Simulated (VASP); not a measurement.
Here is a VASP 6.6.1 calculation.

Contents of INCAR:

```
PREC     = Accurate       # precision mode
ENCUT    = 420            # plane-wave cutoff, eV
EDIFF    = 1E-6           # SCF threshold, eV
ISMEAR   = 0              # smearing method
SIGMA    = 0.01           # smearing width, eV
LREAL    = Auto         
LASPH    = T              # aspherical terms in the spheres
NELM     = 120            # most SCF steps
ALGO     = Normal         # electronic algorithm
ISIF     = 2              # what is computed and relaxed
LWAVE    = F              # write WAVECAR
LCHARG   = T              # write CHGCAR
GGA      = PE             # functional
LELF     = T              # ELF
LVHAR    = T            
NELECT   = 132.0        
NBANDS   = 88             # bands
GGA_COMPAT= F
```

KPOINTS

```
Automatic mesh
0
Gamma
  1 1 1
  0.25 0.25 0.25
```

The input POSCAR:

```
Si32B
1.0
   -5.4697269702      5.4697269702      5.4697269702
    5.4697269702     -5.4697269702      5.4697269702
    5.4697269702      5.4697269702     -5.4697269702
Si B
32 1
Direct
   -0.0191618447     -0.0190021836      0.2300073737
    0.0057130248      0.2571685116      0.0036424855
   -0.0077782240      0.5027394716      0.7528580134
    0.0077472020      0.7530302328      0.4962307845
    0.2567829099      0.0052018320      0.0032649928
    0.2506983241      0.2507987588      0.7514096148
    0.2252017982      0.4859099912      0.4953740887
    0.2526500709      0.7486708302      0.2460245780
    0.5030776739     -0.0071316999      0.7530859684
    0.4851735705      0.2236744563      0.4940226768
    0.5152166200      0.5147958789      0.2631578559
    0.4939085579      0.7437416823     -0.0097510826
    0.7530239412      0.0072494149      0.4963502593
    0.7492267829      0.2527826260      0.2462811217
    0.7436394633      0.4941081861     -0.0098554220
    0.7682818080      0.7686814424      0.7341552293
    0.0014351124      0.0013632565      0.4949650393
   -0.0088169852      0.2386986871      0.2414378234
   -0.0020124785      0.5017432088      0.0022596361
    0.0155132921      0.7593482061      0.7499030103
    0.2376320872     -0.0102806235      0.2404263213
    0.2594100943      0.2591477652      0.0099260837
    0.2363895664      0.4962567427      0.7491387098
    0.2556265796      0.7463904700      0.4971320027
    0.5018908661     -0.0017914131      0.0023515095
    0.4961259091      0.2367348654      0.7487206952
    0.4743936451      0.4737751078      0.6193104109
    0.5054446275      0.7548863339      0.2465122271
    0.7597646696      0.0161846892      0.7504546416
    0.7461225768      0.2547767048      0.4967621378
    0.7554370207      0.5054348334      0.2464941916
    0.7224062591      0.7225767145     -0.0460383542
    0.5753152830      0.5750890251      0.5034656580
```

Potentials or basis: VASP PAW PBE potentials, release 64 (Si, B).

Run with:

```bash
$ cat potpaw_PBE.64/Si/POTCAR potpaw_PBE.64/B/POTCAR > POTCAR
$ mpirun -np 1 vasp_std > vasp.out
```

Task: Predict the largest force.

Result: 0.025 eV/Å.

Forces on the atoms (eV/Å):
```
Si   0.003  0.000  0.003
Si  -0.003  0.005 -0.002
Si   0.000 -0.005  0.000
Si   0.003  0.002 -0.006
Si  -0.006  0.000 -0.005
Si   0.000  0.004  0.000
Si   0.005 -0.020 -0.005
Si  -0.001  0.008 -0.001
Si   0.004  0.003 -0.002
Si   0.021  0.009 -0.010
Si  -0.001 -0.009  0.007
Si   0.001  0.005 -0.001
Si  -0.002 -0.003  0.003
Si  -0.010  0.004  0.003
Si  -0.005  0.002 -0.002
Si  -0.009  0.007  0.008
Si   0.001  0.003 -0.004
Si   0.000 -0.014 -0.010
Si  -0.002  0.000 -0.003
Si   0.004  0.001  0.004
Si   0.007  0.006  0.021
Si   0.003 -0.009  0.001
Si  -0.006  0.003  0.006
Si   0.003 -0.008 -0.007
Si  -0.002  0.001 -0.002
Si  -0.004  0.000  0.005
Si  -0.016  0.015 -0.012
Si  -0.003 -0.003  0.006
Si  -0.002 -0.001 -0.001
Si   0.001 -0.001  0.004
Si   0.004 -0.004 -0.001
Si   0.004  0.003 -0.002
B    0.007 -0.008  0.005
```

Caveat: the k points lie up to 0.81 Å⁻¹ apart, too coarse for converged energies, forces and pressures; the cell carries a net charge on a neutralising background, which shifts energy and pressure.

Cost: the PBE single point behind this (33 atoms in its input) needed 2.6 min (wall time) on one MPI rank of Intel Xeon (Emerald Rapids). The host was shared with other jobs.
